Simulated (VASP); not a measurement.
# MgCd2S3 (P-3m1) in VASP: single point with r2SCAN

Aim: the single point of MgCd2S3 with r2SCAN.

Program: VASP 6.6.1. These are calculated values, not measurements. Logs are shortened: lines on timing, memory, paths and dates and some standing lists are left out, and cuts for length are marked.

## Step 1: The cell of the first run

It takes space group P-3m1 (No. 164, trigonal). Conventional cell: a = 3.827 Å, b = 3.827 Å, c = 9.381 Å, α = 90.00°, β = 90.00°, γ = 120.00°. Within 3.5 Å of Mg (site symmetry -3m) lie 6 S at 2.65 Å. Within 3.6 Å of Cd (site symmetry 3m) lie 6 S at 2.73 to 2.74 Å. S (site symmetry -3m) has 6 Cd at 2.73 Å within 3.6 Å. Within 3.5 Å of S (site symmetry 3m) lie 3 Mg at 2.65 Å and 3 Cd at 2.74 Å.

## Step 2: Single point, r2SCAN

File POSCAR:

```
MgCd2S3
1.0
    3.8265591420      0.0000000000      0.0000000000
   -1.9132795710      3.3138974260      0.0000000000
    0.0000000000      0.0000000000      9.3808635501
Mg Cd S
1 2 3
Direct
    0.0000000000      0.0000000000      0.0000000000
    0.3333333333      0.6666666667      0.3288206439
    0.6666666667      0.3333333333      0.6711793561
    0.0000000000      0.0000000000      0.5000000000
    0.6666666667      0.3333333333      0.1558803438
    0.3333333333      0.6666666667      0.8441196562
```

File INCAR.step1:

```
SYSTEM = MgCd2S3
ALGO = Normal
EDIFF = 1E-4
ENCUT = 520
GGA = PE
ISMEAR = 0
LASPH = .True.
LCHARG = .False.
LREAL = .False.
LWAVE = .True.
NBANDS = 31
NELM = 80
PREC = Accurate
SIGMA = 0.02
```

File INCAR.step2:

```
SYSTEM = MgCd2S3
ALGO = Normal
EDIFF = 1E-7
ENCUT = 520
ISIF = 2
ISMEAR = 0
ISTART = 1
LASPH = .True.
LCHARG = .False.
LMIXTAU = .True.
LREAL = .False.
LWAVE = .False.
METAGGA = R2SCAN
NBANDS = 31
NELM = 80
PREC = Accurate
SIGMA = 0.02
```

File KPOINTS:

```
k-points
0
Gamma
  12 12 4
  0 0 0
```

Potentials or basis: VASP PAW PBE potentials, release 64 (Mg, Cd, S).

Run with:

```console
$ cat potpaw_PBE.64/Mg/POTCAR potpaw_PBE.64/Cd/POTCAR potpaw_PBE.64/S/POTCAR > POTCAR
$ cp INCAR.step1 INCAR
$ mpirun -np 1 vasp_std > vasp.out
$ cp INCAR.step2 INCAR
$ mpirun -np 1 vasp_std > vasp.out
```

OUTCAR:

```text
SYSTEM = MgCd2S3
   EDIFF = 1E-7
   ENCUT = 520
   ISIF = 2
   ISMEAR = 0
   ISTART = 1
   LASPH = .True.
   LREAL = .False.
   METAGGA = R2SCAN
   NELM = 80
   PREC = Accurate

 ion  position               nearest neighbor table
   1  0.000  0.000  0.000-   5 2.65   6 2.65   6 2.65   5 2.65   5 2.65   6 2.65
   2  0.333  0.667  0.329-   4 2.73   4 2.73   4 2.73   5 2.74   5 2.74   5 2.74
   3  0.667  0.333  0.671-   4 2.73   4 2.73   4 2.73   6 2.74   6 2.74   6 2.74
   4  0.000  0.000  0.500-   2 2.73   3 2.73   2 2.73   3 2.73   3 2.73   2 2.73
   5  0.667  0.333  0.156-   1 2.65   1 2.65   1 2.65   2 2.74   2 2.74   2 2.74
   6  0.333  0.667  0.844-   1 2.65   1 2.65   1 2.65   3 2.74   3 2.74   3 2.74

  LATTYP: Found a hexagonal cell.
 ALAT       =     3.8265591420
 C/A-ratio  =     2.4515140632

  Lattice vectors:

 A1 = (   3.8265591420,   0.0000000000,   0.0000000000)
 A2 = (  -1.9132795710,   3.3138974260,   0.0000000000)
 A3 = (   0.0000000000,   0.0000000000,   9.3808635501)

Analysis of symmetry for initial positions (statically):
=====================================================================
 Subroutine PRICEL returns:
 Original cell was already a primitive cell.

 Routine SETGRP: Setting up the symmetry group for a
 hexagonal supercell.

 Subroutine GETGRP returns: Found 12 space group operations
 (whereof 12 operations were pure point group operations)
 out of a pool of 24 trial point group operations.

The static configuration has the point symmetry D_3d.

Analysis of symmetry for dynamics (positions and initial velocities):
=====================================================================
 Subroutine PRICEL returns:
 Original cell was already a primitive cell.

 Routine SETGRP: Setting up the symmetry group for a
 hexagonal supercell.

 Subroutine GETGRP returns: Found 12 space group operations
 (whereof 12 operations were pure point group operations)
 out of a pool of 24 trial point group operations.

The dynamic configuration has the point symmetry D_3d.

 Subroutine INISYM returns: Found 12 space group operations
 (whereof 12 operations are pure point group operations),
 and found     1 'primitive' translations

----------------------------------------------------------------------------------------

                                     Primitive cell

  volume of cell :     118.9571

  direct lattice vectors                    reciprocal lattice vectors
     3.826559142  0.000000000  0.000000000     0.261331385  0.150879745  0.000000000
    -1.913279571  3.313897426  0.000000000     0.000000000  0.301759491  0.000000000
     0.000000000  0.000000000  9.380863550     0.000000000  0.000000000  0.106599994

  length of vectors
     3.826559142  3.826559142  9.380863550     0.301759491  0.301759491  0.106599994

  position of ions in fractional coordinates (direct lattice)
     0.000000000  0.000000000  0.000000000
     0.333333333  0.666666667  0.328820644
     0.666666667  0.333333333  0.671179356
     0.000000000  0.000000000  0.500000000
     0.666666667  0.333333333  0.155880344
     0.333333333  0.666666667  0.844119656

  ion indices of the primitive-cell ions
   primitive index   ion index
                 1           1
                 2           2
                 3           3
                 4           4
                 5           5
                 6           6

----------------------------------------------------------------------------------------

 KPOINTS: k-points

Automatic generation of k-mesh.
 Grid dimensions read from file:
 generate k-points for:   12   12    4

 Generating k-lattice:

  Cartesian coordinates                     Fractional coordinates (reciprocal lattice)
     0.021777615  0.012573312  0.000000000     0.083333333  0.000000000  0.000000000
     0.000000000  0.025146624  0.000000000     0.000000000  0.083333333  0.000000000
     0.000000000  0.000000000  0.026649999     0.000000000  0.000000000  0.250000000

  Length of vectors
     0.025146624  0.025146624  0.026649999

  Shift w.r.t. Gamma in fractional coordinates (k-lattice)
     0.000000000  0.000000000  0.000000000

 Subroutine IBZKPT returns following result:
 ===========================================

 Found     69 irreducible k-points:

 Following reciprocal coordinates:
            Coordinates               Weight
  0.000000  0.000000  0.000000      1.000000
  0.083333  0.000000  0.000000      6.000000
  0.166667 -0.000000  0.000000      6.000000
  0.250000  0.000000  0.000000      6.000000
  0.333333 -0.000000  0.000000      6.000000
  0.416667  0.000000  0.000000      6.000000
[... 16 lines left out ...]
  0.166667 -0.000000  0.250000      6.000000
  0.000000  0.166667  0.250000      6.000000
 [... further k-points ...]
   k-points           NKPTS =     69   k-points in BZ     NKDIM =     69   number of bands    NBANDS=     31
   number of dos      NEDOS =    301   number of ions     NIONS =      6
   total plane-waves  NPLWV =  54880
   dimension x,y,z NGX =    28 NGY =   28 NGZ =   70
   dimension x,y,z NGXF=    56 NGYF=   56 NGZF=  140
   ions per type =               1   2   3
   NGX,Y,Z   is equivalent  to a cutoff of  12.16, 12.16, 12.41 a.u.
   NGXF,Y,Z  is equivalent  to a cutoff of  24.33, 24.33, 24.81 a.u.
 SYSTEM =  MgCd2S3
   PREC   = accura    normal or accurate (medium, high low for compatibility)
   ISTART =      1    job   : 0-new  1-cont  2-samecut
   ICHARG =      0    charge: 1-file 2-atom 10-const
   ISPIN  =      1    spin polarized calculation?
   LNONCOLLINEAR =      F non collinear calculations
   LSORBIT =      F    spin-orbit coupling
   LASPH  =      T    aspherical Exc in radial PAW
   ENCUT  =  520.0 eV  38.22 Ry    6.18 a.u.   7.11  7.11 17.44*2*pi/ulx,y,z
   NELM   =     80;   NELMIN=  2; NELMDL=  0     # of ELM steps
   EDIFF  = 0.1E-06   stopping-criterion for ELM
   LREAL  =      F    real-space projection
   EDIFFG = 0.1E-05   stopping-criterion for IOM
   NSW    =      0    number of steps for IOM
   IBRION =     -1    ionic relax: 0-MD 1-quasi-New 2-CG
   NFREE  =      0    steps in history (QN), initial steepest desc. (CG)
   ISIF   =      2    stress and relaxation
   ISYM   =      2    0-nonsym 1-usesym 2-fastsym
   POTIM  = 0.5000    time-step for ionic-motion
   TEBEG  =    0.0;   TEEND  =   0.0 temperature during run
   PSTRESS=    0.0 pullay stress
   NELECT =      44.0000    total number of electrons
   NUPDOWN=      -1.0000    fix difference up-down
   EMIN   =  10.00;   EMAX   =-10.00  energy-range for DOS
   EFERMI =   0.00;   METHOD = LEGACY
   ISMEAR =     0;   SIGMA  =   0.02  broadening in eV -4-tet -1-fermi 0-gaus
   EFERMI_NEDOS =   21; number of points for ismear=-14 and -15
   IALGO  =     38    algorithm
   IMIX   =      4    mixing-type and parameters
     AMIX     =   0.40;   BMIX     =  1.00
     AMIX_MAG =   1.60;   BMIX_MAG =  1.00
  volume/ion in A,a.u.               =      19.83       133.79
  Fermi-wavevector in a.u.,A,eV,Ry     =   1.175156  2.220723 18.789540  1.380992
  Thomas-Fermi vector in A             =   2.311542
   LORBIT       =      0    0 simple, 1 ext, 2 COOP (PROOUT), +10 PAW based schemes
   METAGGA = R2SCAN    functional components
   LHFCALC =     F    Hartree Fock is set to
   AEXX    =    0.0000 exact exchange contribution
   IVDW    =     0    specifies the selected vdW correction
   LEPSILON=     F    determine dielectric tensor
   LRPA    =     F    only Hartree local field effects (RPA)
 non-spin polarized calculation
 Gauss-broadening in eV      SIGMA  =   0.02
  energy-cutoff  :      520.00
  volume of cell :      118.96
 maximum number of plane-waves:      3248
   NGX = 15   NGY = 15   NGZ = 35

 number of electron      43.9999994 magnetization

 Free energy of the ion-electron system (eV)
  ---------------------------------------------------
  ext. energy  EPLUGINS =         0.00000000
  ---------------------------------------------------
  free energy    TOTEN  =       -74.46142486 eV

  energy without entropy =      -74.46142486  energy(sigma->0) =      -74.46142486

 E-fermi :   2.8704     XC(G=0): -10.6133

 val. band max:        2.7835801709   @ k =   0.0000   0.0000   0.0000
 cond. band min:       4.1934744493   @ k =   0.5000   0.0000   0.0000
 fundamental gap:      1.4098942785
 Fermi energy:         2.8703537518

 k-point     1 :       0.0000    0.0000    0.0000
  band No.  band energies     occupation
      1     -10.3690      2.00000
      2      -9.6231      2.00000
      3      -9.4768      2.00000
      4      -5.1887      2.00000
      5      -5.1887      2.00000
      6      -5.0901      2.00000
[... 23 lines left out ...]
     30      10.3190      0.00000
     31      11.5014      0.00000

 k-point     2 :       0.0833    0.0000    0.0000
  band No.  band energies     occupation
      1     -10.3138      2.00000
      2      -9.6049      2.00000
      3      -9.4466      2.00000
      4      -5.1769      2.00000
      5      -5.1733      2.00000
      6      -5.0904      2.00000
[... 23 lines left out ...]
     30      10.6602      0.00000
     31      11.6334      0.00000

 k-point     3 :       0.1667   -0.0000    0.0000
  band No.  band energies     occupation
      1     -10.1557      2.00000
      2      -9.5551      2.00000
      3      -9.3635      2.00000
      4      -5.1509      2.00000
      5      -5.1288      2.00000
      6      -5.0902      2.00000
[... 23 lines left out ...]
     30      11.1172      0.00000
     31      11.3763      0.00000

 k-point     4 :       0.2500    0.0000    0.0000
  band No.  band energies     occupation
      1      -9.9191      2.00000
      2      -9.4877      2.00000
      3      -9.2491      2.00000
      4      -5.1365      2.00000
      5      -5.1355      2.00000
      6      -5.0395      2.00000
[... 23 lines left out ...]
     30      10.7164      0.00000
     31      10.9234      0.00000

 k-point     5 :       0.3333   -0.0000    0.0000
  band No.  band energies     occupation
      1      -9.6518      2.00000
      2      -9.4190      2.00000
      3      -9.1366      2.00000
      4      -5.1455      2.00000
      5      -5.1440      2.00000
      6      -5.0529      2.00000
[... 23 lines left out ...]
     30      11.0081      0.00000
     31      11.2155      0.00000
[... 542 lines left out ...]
     30      10.7677      0.00000
     31      11.2967      0.00000

 k-point    22 :       0.0000    0.0833    0.2500
  band No.  band energies     occupation
      1     -10.2530      2.00000
      2      -9.8291      2.00000
      3      -9.2730      2.00000
      4      -5.1779      2.00000
      5      -5.1719      2.00000
      6      -5.0988      2.00000
[... 23 lines left out ...]
     30      11.2916      0.00000
     31      11.2992      0.00000

 k-point    23 :       0.1667   -0.0000    0.2500
  band No.  band energies     occupation
      1     -10.1055      2.00000
      2      -9.7189      2.00000
      3      -9.2456      2.00000
      4      -5.1508      2.00000
      5      -5.1097      2.00000
      6      -5.0815      2.00000
[... 23 lines left out ...]
     30      10.8096      0.00000
     31      10.8738      0.00000

 k-point    24 :       0.0000    0.1667    0.2500
  band No.  band energies     occupation
      1     -10.0976      2.00000
      2      -9.7383      2.00000
      3      -9.2323      2.00000
      4      -5.1522      2.00000
      5      -5.1286      2.00000
      6      -5.0943      2.00000
[... 23 lines left out ...]
     30      10.9306      0.00000
     31      11.6059      0.00000

 [... further k-points ...]

------------------------ aborting loop because EDIFF is reached ----------------------------------------

  FORCE on cell =-STRESS in cart. coord.  units (eV):
  Direction    XX          YY          ZZ          XY          YZ          ZX
  --------------------------------------------------------------------------------------
  -------------------------------------------------------------------------------------
  Total       -1.0600841     -1.0600841     -0.9980054      0.0000000      0.0000000      0.0000000
  in kB      -14.2777769    -14.2777769    -13.4416683      0.0000000      0.0000000      0.0000000
  external PRESSURE =     -13.9990740 kB  Pullay stress =       0.0000000 kB

 VOLUME and BASIS-vectors are now :
 -----------------------------------------------------------------------------
  energy-cutoff  :      520.00
  volume of cell :      118.96
      direct lattice vectors                 reciprocal lattice vectors
     3.826559142  0.000000000  0.000000000     0.261331385  0.150879745  0.000000000
    -1.913279571  3.313897426  0.000000000     0.000000000  0.301759491  0.000000000
     0.000000000  0.000000000  9.380863550     0.000000000  0.000000000  0.106599994

 POSITION                                       TOTAL-FORCE (eV/Angst)
 -----------------------------------------------------------------------------------
      0.00000      0.00000      0.00000        -0.000000      0.000000      0.000000
     -0.00000      2.20926      3.08462         0.000000      0.000000      0.008541
      1.91328      1.10463      6.29624         0.000000     -0.000000     -0.008541
      0.00000      0.00000      4.69043        -0.000000      0.000000      0.000000
      1.91328      1.10463      1.46229         0.000000     -0.000000     -0.004229
     -0.00000      2.20926      7.91857        -0.000000      0.000000      0.004229
 -----------------------------------------------------------------------------------
    total drift:                                0.000000     -0.000000      0.000000

  FREE ENERGIE OF THE ION-ELECTRON SYSTEM (eV)
  ---------------------------------------------------
  free  energy   TOTEN  =       -74.4614248648 eV

  energy  without entropy=      -74.4614248648  energy(sigma->0) =      -74.46142486
```

It took 13 min on 1 thread of AMD EPYC 9R45 (Zen 5), shared host; peak memory 0.37 GiB.

What came out:

| Quantity | Value |
| --- | --- |
| Free energy | -74.4614 eV |
| Pressure | -1.4 GPa |
| Largest force | 0.009 eV/Å |
| Band gap on the k mesh | 1.41 eV (least direct gap 1.96 eV) |

Forces in eV/Å, atoms in the order of the input:
```
Mg   0.000  0.000  0.000
Cd   0.000  0.000  0.009
Cd   0.000  0.000 -0.009
S    0.000  0.000  0.000
S    0.000  0.000 -0.004
S    0.000  0.000  0.004
```

Levels at points of the mesh, in eV from the valence-band top:
```csv
k point,band 18,band 19,band 20,band 21,band 22,band 23,band 24,band 25,band 26,band 27
"(0.00, 0.00, 0.00)",-0.50,-0.50,-0.50,0.00,0.00,2.24,4.58,4.63,7.30,7.30
"(0.50, 0.00, 0.00)",-1.98,-1.44,-1.05,-0.94,-0.55,1.41,4.52,4.82,5.81,6.14
"(0.00, 0.00, 0.50)",-0.76,-0.31,-0.31,-0.09,-0.09,3.43,4.07,4.43,6.78,6.78
"(0.50, 0.00, 0.50)",-2.32,-1.67,-1.58,-0.18,-0.13,2.26,3.14,4.35,6.21,6.74
```

Caveat: the PAW data sets were made with another functional, which shifts forces and pressure a little. A k mesh can miss the band edges.
